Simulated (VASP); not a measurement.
Set up this calculation in VASP 6.6.1, as the native input.

- Task: single point
- Functional: PBEsol
- Potentials or basis: VASP PAW PBE potentials, release 64 (Ni, Sn_d)
- Cutoff: 520 eV
- k mesh: 1 × 1 × 1, shifted
- Occupations: fermi-dirac, width 0.05 eV
- Spin: no spin polarisation
- Dipole correction: no
- Further INCAR settings: ALGO = Normal; EDIFF = 1e-06; NBANDS = 145; ISYM = 0

The structure of Ni3Sn4 lies in POSCAR:

```
Ni3Sn4
1.0
    7.0132400000      0.0802530000      0.0096480000
    0.0802530000      7.5548790000     -0.0822920000
    0.0096480000     -0.0822920000      7.3620710000
Ni Sn
9 12
Direct
    0.0889630092      0.5848725226      0.1380898139
    0.2971547764     -0.0103398736      0.7683501235
    0.1296328115      0.1023642395      0.4571873948
    0.2771485710      0.3302508914      0.2468833942
    0.9790073921      0.2310711592      0.1040675707
    0.6836659576      0.4105071919      0.6666797221
    0.0245724192      0.8954989246      0.0066595830
    0.9427698451      0.9151520881      0.6723788527
    0.2713871485      0.4105921790      0.5872243161
    0.0018941574      0.2228238140      0.7636339479
    0.8271489139      0.9666498089      0.3394075136
    0.0272037293      0.6111299022      0.7732907819
    0.7052485209      0.0651397723      0.9425996088
    0.3685661135      0.8566090982      0.0708893123
    0.9501220938      0.3816755729      0.4011315659
    0.4043125487      0.3345512522      0.9113100219
    0.7378518939      0.6365057727      0.0570155515
    0.4765562291      0.1505392617      0.4372475303
    0.5090295790      0.5503169624      0.3568416504
    0.1786855467      0.7585511943      0.4592006430
    0.5961824906      0.7759527438      0.6642386001
```

The input as run:

INCAR

```
  PREC = Accurate
  ENCUT = 520
  EDIFF = 1E-6
  ISMEAR = -1
  SIGMA = 0.05
  LREAL = F
  LASPH = T
  NELM = 120
  ALGO = Normal
  ISIF = 2
  LWAVE = F
  LCHARG = T
  GGA = PS
  LELF = T
  LVHAR = T
  ISYM = 0
  NBANDS = 145
  GGA_COMPAT = F
```

KPOINTS

```
Automatic mesh
0
Gamma
  1 1 1
  0.25 0.25 0.25
```

Potentials or basis: VASP PAW PBE potentials, release 64 (Ni, Sn_d).

Run with:

```console
$ cat potpaw_PBE.64/Ni/POTCAR potpaw_PBE.64/Sn_d/POTCAR > POTCAR
$ mpirun -np 1 vasp_std > vasp.out
```

It gave:

```json
{
  "Pressure": "2.0 GPa",
  "Largest force": "1.342 eV/Å"
}
```

Caveat: the k points lie up to 0.90 Å⁻¹ apart, too coarse for converged energies, forces and pressures; the atoms stand as in a frame of molecular dynamics; the PAW data sets were made with another functional, which shifts forces and pressure a little.

It took 3.3 min on 1 thread of Intel(R) Xeon(R) Processor (Emerald Rapids), with other jobs on the host, peak memory 0.41 GiB.
